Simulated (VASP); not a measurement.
# GaSb (F-43m) in VASP: single point with r2SCAN

Aim: the single point of GaSb with r2SCAN.

Everything below comes from runs of VASP 6.6.1. Logs are shortened: lines on timing, memory, paths and dates and some standing lists are left out, and cuts for length are marked.

## (1) The cell of the first run

Symmetry: F-43m, No. 216, cubic system. Conventional cell: a = 6.188 Å, b = 6.188 Å, c = 6.188 Å, α = 90.00°, β = 90.00°, γ = 90.00°. Ga (site symmetry -43m) has 4 Sb at 2.68 Å within 3.5 Å. Within 3.5 Å of Sb (site symmetry -43m) lie 4 Ga at 2.68 Å.

## (2) Single point, r2SCAN, non-collinear spin, zero start, spin-orbit coupling

Input file POSCAR:

```
GaSb
1.0
    0.0000000000      3.0939960000      3.0939960000
    3.0939960000      0.0000000000      3.0939960000
    3.0939960000      3.0939960000      0.0000000000
Ga Sb
1 1
Direct
    0.0000000000      0.0000000000      0.0000000000
    0.2500000000      0.2500000000      0.2500000000
```

Input file INCAR.step1:

```
SYSTEM = GaSb
ALGO     = Normal         ! electronic algorithm
EDIFF    = 1E-4           ! SCF threshold, eV
ENCUT    = 520            ! plane-wave cutoff, eV
GGA      = PE             ! functional
GGA_COMPAT= .False.      
ISMEAR   = 0              ! smearing method
LASPH    = .True.         ! aspherical terms in the spheres
LCHARG   = .False.        ! write CHGCAR
LNONCOLLINEAR= .True.         ! non-collinear magnetism
LREAL    = .False.        ! projectors in reciprocal space
LSORBIT  = .True.         ! spin-orbit coupling
LWAVE    = .True.         ! write WAVECAR
MAGMOM   = 0 0 0 0 0 0    ! initial moments
NBANDS   = 30             ! bands
NELM     = 150            ! most SCF steps
PREC     = Accurate       ! precision mode
SIGMA    = 0.2406         ! smearing width, eV
```

Input file INCAR.step2:

```
SYSTEM = GaSb
ALGO     = Normal         ! electronic algorithm
EDIFF    = 1E-7           ! SCF threshold, eV
ENCUT    = 520            ! plane-wave cutoff, eV
GGA_COMPAT= .False.      
ISIF     = 2              ! what is computed and relaxed
ISMEAR   = 0              ! smearing method
ISTART   = 1            
LASPH    = .True.         ! aspherical terms in the spheres
LCHARG   = .False.        ! write CHGCAR
LMIXTAU  = .True.       
LNONCOLLINEAR= .True.         ! non-collinear magnetism
LORBIT   = 11             ! projections on sites
LORBMOM  = .True.       
LREAL    = .False.        ! projectors in reciprocal space
LSORBIT  = .True.         ! spin-orbit coupling
LWAVE    = .False.        ! write WAVECAR
MAGMOM   = 0 0 0 0 0 0    ! initial moments
METAGGA  = R2SCAN         ! meta-GGA
NBANDS   = 30             ! bands
NELM     = 150            ! most SCF steps
PREC     = Accurate       ! precision mode
SIGMA    = 0.2406         ! smearing width, eV
```

Input file KPOINTS:

```
k-points
0
Gamma
  8 8 8
  0 0 0
```

Potentials or basis: VASP PAW PBE potentials, release 64 (Ga_d, Sb).

Launch:

```sh
$ cat potpaw_PBE.64/Ga_d/POTCAR potpaw_PBE.64/Sb/POTCAR > POTCAR
$ cp INCAR.step1 INCAR
$ mpirun -np 1 vasp_ncl > vasp.out
$ cp INCAR.step2 INCAR
$ mpirun -np 1 vasp_ncl > vasp.out
```

OUTCAR:

```text
SYSTEM = GaSb
   EDIFF = 1E-7
   ENCUT = 520
   ISIF = 2
   ISMEAR = 0
   ISTART = 1
   LASPH = .True.
   LNONCOLLINEAR = .True.
   LORBIT = 11
   LREAL = .False.
   LSORBIT = .True.
   METAGGA = R2SCAN
   NELM = 150
   PREC = Accurate

 ion  position               nearest neighbor table
   1  0.000  0.000  0.000-   2 2.68   2 2.68   2 2.68   2 2.68
   2  0.250  0.250  0.250-   1 2.68   1 2.68   1 2.68   1 2.68

  LATTYP: Found a face centered cubic cell.
 ALAT       =     6.1879920000

  Lattice vectors:

 A1 = (   0.0000000000,   3.0939960000,   3.0939960000)
 A2 = (   3.0939960000,   0.0000000000,   3.0939960000)
 A3 = (   3.0939960000,   3.0939960000,   0.0000000000)

Analysis of symmetry for initial positions (statically):
=====================================================================
 Subroutine PRICEL returns:
 Original cell was already a primitive cell.

 Routine SETGRP: Setting up the symmetry group for a
 face centered cubic supercell.

 Subroutine GETGRP returns: Found 24 space group operations
 (whereof 24 operations were pure point group operations)
 out of a pool of 48 trial point group operations.

The static configuration has the point symmetry T_d .

Analysis of symmetry for dynamics (positions and initial velocities):
=====================================================================
 Subroutine PRICEL returns:
 Original cell was already a primitive cell.

 Routine SETGRP: Setting up the symmetry group for a
 face centered cubic supercell.

 Subroutine GETGRP returns: Found 24 space group operations
 (whereof 24 operations were pure point group operations)
 out of a pool of 48 trial point group operations.

The dynamic configuration has the point symmetry T_d .

Analysis of structural, dynamic, and magnetic symmetry:
=====================================================================
 Subroutine PRICEL returns:
 Original cell was already a primitive cell.

 Routine SETGRP: Setting up the symmetry group for a
 face centered cubic supercell.

 Subroutine GETGRP returns: Found 24 space group operations
 (whereof 24 operations were pure point group operations)
 out of a pool of 48 trial point group operations.

The overall configuration has the point symmetry T_d .

 Subroutine INISYM returns: Found 24 space group operations
 (whereof 24 operations are pure point group operations),
 and found     1 'primitive' translations

----------------------------------------------------------------------------------------

                                     Primitive cell

  volume of cell :      59.2365

  direct lattice vectors                    reciprocal lattice vectors
     0.000000000  3.093996000  3.093996000    -0.161603312  0.161603312  0.161603312
     3.093996000  0.000000000  3.093996000     0.161603312 -0.161603312  0.161603312
     3.093996000  3.093996000  0.000000000     0.161603312  0.161603312 -0.161603312

  length of vectors
     4.375571105  4.375571105  4.375571105     0.279905147  0.279905147  0.279905147

  position of ions in fractional coordinates (direct lattice)
     0.000000000  0.000000000  0.000000000
     0.250000000  0.250000000  0.250000000

  ion indices of the primitive-cell ions
   primitive index   ion index
                 1           1
                 2           2

----------------------------------------------------------------------------------------

 KPOINTS: k-points

Automatic generation of k-mesh.
 Grid dimensions read from file:
 generate k-points for:    8    8    8

 Generating k-lattice:

  Cartesian coordinates                     Fractional coordinates (reciprocal lattice)
    -0.020200414  0.020200414  0.020200414     0.125000000  0.000000000  0.000000000
     0.020200414 -0.020200414  0.020200414     0.000000000  0.125000000  0.000000000
     0.020200414  0.020200414 -0.020200414     0.000000000  0.000000000  0.125000000

  Length of vectors
     0.034988143  0.034988143  0.034988143

  Shift w.r.t. Gamma in fractional coordinates (k-lattice)
     0.000000000  0.000000000  0.000000000

 Subroutine IBZKPT returns following result:
 ===========================================

 Found     43 irreducible k-points:
[... 74 lines left out ...]
   IVDW    =     0    specifies the selected vdW correction
   LEPSILON=     F    determine dielectric tensor
   LRPA    =     F    only Hartree local field effects (RPA)
 Gauss-broadening in eV      SIGMA  =   0.24
  energy-cutoff  :      520.00
  volume of cell :       59.24
 maximum number of plane-waves:      3278
 NGX is ok and might be reduce to    36

 number of electron      17.9999992 magnetization      -0.0000000     -0.0000000     -0.0000000

 number of electron      17.9999992 magnetization       0.0000000      0.0000000      0.0000000

 number of electron      17.9999992 magnetization      -0.0000000     -0.0000000      0.0000000

 number of electron      17.9999992 magnetization       0.0000000      0.0000000     -0.0000000

 Free energy of the ion-electron system (eV)
  ---------------------------------------------------
  ext. energy  EPLUGINS =         0.00000000
  ---------------------------------------------------
  free energy    TOTEN  =       -37.65836925 eV

  energy without entropy =      -37.65705212  energy(sigma->0) =      -37.65771068

 E-fermi :   4.6295     XC(G=0):  -9.5627

 val. band max:        4.5585092037   @ k =   0.0000   0.0000   0.0000
 cond. band min:       4.9471692739   @ k =   0.5000   0.0000   0.0000
 fundamental gap:      0.3886600701
 Fermi energy:         4.6294630168

 k-point     1 :       0.0000    0.0000    0.0000
  band No.  band energies     occupation
      1     -11.3519      1.00000
      2     -11.3519      1.00000
      3     -11.3519      1.00000
      4     -11.3519      1.00000
      5     -10.9122      1.00000
      6     -10.9122      1.00000
[... 781 lines left out ...]
     29      14.8375      0.00000
     30      14.8905      0.00000

 [... further k-points ...]

------------------------ aborting loop because EDIFF is reached ----------------------------------------

  FORCE on cell =-STRESS in cart. coord.  units (eV):
  Direction    XX          YY          ZZ          XY          YZ          ZX
  --------------------------------------------------------------------------------------
  -------------------------------------------------------------------------------------
  Total       -0.4426548     -0.4426548     -0.4426548      0.0000000      0.0000000     -0.0000000
  in kB      -11.9725457    -11.9725457    -11.9725457      0.0000000      0.0000000     -0.0000000
  external PRESSURE =     -11.9725457 kB  Pullay stress =       0.0000000 kB

 VOLUME and BASIS-vectors are now :
 -----------------------------------------------------------------------------
  energy-cutoff  :      520.00
  volume of cell :       59.24
      direct lattice vectors                 reciprocal lattice vectors
     0.000000000  3.093996000  3.093996000    -0.161603312  0.161603312  0.161603312
     3.093996000  0.000000000  3.093996000     0.161603312 -0.161603312  0.161603312
     3.093996000  3.093996000  0.000000000     0.161603312  0.161603312 -0.161603312

 POSITION                                       TOTAL-FORCE (eV/Angst)
 -----------------------------------------------------------------------------------
      0.00000      0.00000      0.00000         0.000000      0.000000      0.000000
      1.54700      1.54700      1.54700        -0.000000     -0.000000     -0.000000
 -----------------------------------------------------------------------------------
    total drift:                               -0.000000     -0.000000     -0.000000

  FREE ENERGIE OF THE ION-ELECTRON SYSTEM (eV)
  ---------------------------------------------------
  free  energy   TOTEN  =       -37.6583692462 eV

  energy  without entropy=      -37.6570521224  energy(sigma->0) =      -37.65771068

 orbital moment (x)

 # of ion     p       d       tot
 ----------------------------------------
  1        -0.000  -0.000  -0.000
  2        -0.000   0.000  -0.000
 ----------------------------------------
           -0.000  -0.000  -0.000

 orbital moment (y)

 # of ion     p       d       tot
 ----------------------------------------
  1        -0.000  -0.000  -0.000
  2        -0.000   0.000  -0.000
 ----------------------------------------
           -0.000  -0.000  -0.000

 orbital moment (z)

 # of ion     p       d       tot
 ----------------------------------------
  1         0.000   0.000   0.000
  2         0.000   0.000   0.000
 ----------------------------------------
            0.000   0.000   0.000

 Spin-Orbit-Coupling matrix elements

 Ion:    1  E_soc:     -0.0118693
 l=   1
     0.0000000    -0.0011914    -0.0011914
    -0.0011914     0.0000000    -0.0011914
    -0.0011914    -0.0011914     0.0000000
 l=   2
     0.0000000    -0.0001486     0.0000000    -0.0001486    -0.0006381
    -0.0001486     0.0000000    -0.0004786    -0.0001486    -0.0001595
     0.0000000    -0.0004786     0.0000000    -0.0004786     0.0000000
    -0.0001486    -0.0001486    -0.0004786     0.0000000    -0.0001595
    -0.0006381    -0.0001595     0.0000000    -0.0001595     0.0000000
 l=   3
     0.0000000     0.0000000     0.0000000     0.0000000     0.0000000     0.0000000     0.0000000
     0.0000000     0.0000000     0.0000000     0.0000000     0.0000000     0.0000000     0.0000000
     0.0000000     0.0000000     0.0000000     0.0000000     0.0000000     0.0000000     0.0000000
     0.0000000     0.0000000     0.0000000     0.0000000     0.0000000     0.0000000     0.0000000
     0.0000000     0.0000000     0.0000000     0.0000000     0.0000000     0.0000000     0.0000000
     0.0000000     0.0000000     0.0000000     0.0000000     0.0000000     0.0000000     0.0000000
     0.0000000     0.0000000     0.0000000     0.0000000     0.0000000     0.0000000     0.0000000

 Ion:    2  E_soc:     -0.1171265
 l=   1
     0.0000000    -0.0193844    -0.0193844
    -0.0193844     0.0000000    -0.0193844
    -0.0193844    -0.0193844     0.0000000
 l=   2
     0.0000000    -0.0000549     0.0000000    -0.0000549    -0.0000818
    -0.0000549     0.0000000    -0.0000613    -0.0000549    -0.0000204
     0.0000000    -0.0000613     0.0000000    -0.0000613     0.0000000
    -0.0000549    -0.0000549    -0.0000613     0.0000000    -0.0000204
    -0.0000818    -0.0000204     0.0000000    -0.0000204     0.0000000
 l=   3
     0.0000000     0.0000000     0.0000000     0.0000000     0.0000000     0.0000000     0.0000000
     0.0000000     0.0000000     0.0000000     0.0000000     0.0000000     0.0000000     0.0000000
     0.0000000     0.0000000     0.0000000     0.0000000     0.0000000     0.0000000     0.0000000
     0.0000000     0.0000000     0.0000000     0.0000000     0.0000000     0.0000000     0.0000000
     0.0000000     0.0000000     0.0000000     0.0000000     0.0000000     0.0000000     0.0000000
     0.0000000     0.0000000     0.0000000     0.0000000     0.0000000     0.0000000     0.0000000
     0.0000000     0.0000000     0.0000000     0.0000000     0.0000000     0.0000000     0.0000000

 total charge

# of ion       s       p       d       tot
------------------------------------------
    1        0.877   0.736   9.961  11.574
    2        1.108   1.337   0.027   2.472
--------------------------------------------------
tot          1.985   2.073   9.988  14.046

 magnetization (x)

# of ion       s       p       d       tot
------------------------------------------
    1        0.000   0.000   0.000   0.000
    2        0.000  -0.000   0.000  -0.000
--------------------------------------------------
tot          0.000  -0.000   0.000   0.000

 magnetization (y)

# of ion       s       p       d       tot
------------------------------------------
    1       -0.000   0.000  -0.000  -0.000
    2        0.000   0.000   0.000   0.000
--------------------------------------------------
tot         -0.000   0.000  -0.000  -0.000

 magnetization (z)

# of ion       s       p       d       tot
------------------------------------------
    1       -0.000  -0.000   0.000  -0.000
    2        0.000  -0.000   0.000  -0.000
--------------------------------------------------
tot         -0.000  -0.000   0.000  -0.000
```

It took 20 min on 1 thread of Intel Xeon Platinum 8259CL at 2.50GHz (Skylake/Cascade Lake), shared host; peak memory 0.51 GiB.

Results:

```
Free energy                                           : -37.6584 eV
Pressure                                              : -1.2 GPa
Net moment                                            : 0.00 μB per cell
Valence electrons inside the program's atomic spheres : Ga 11.57; Sb 2.47
```

Moments on the atoms (μB; x, y, z):
```
Ga  0.00 0.00 0.00
Sb  0.00 0.00 0.00
```

Caveat: the PAW data sets were made with another functional, which shifts forces and pressure a little.
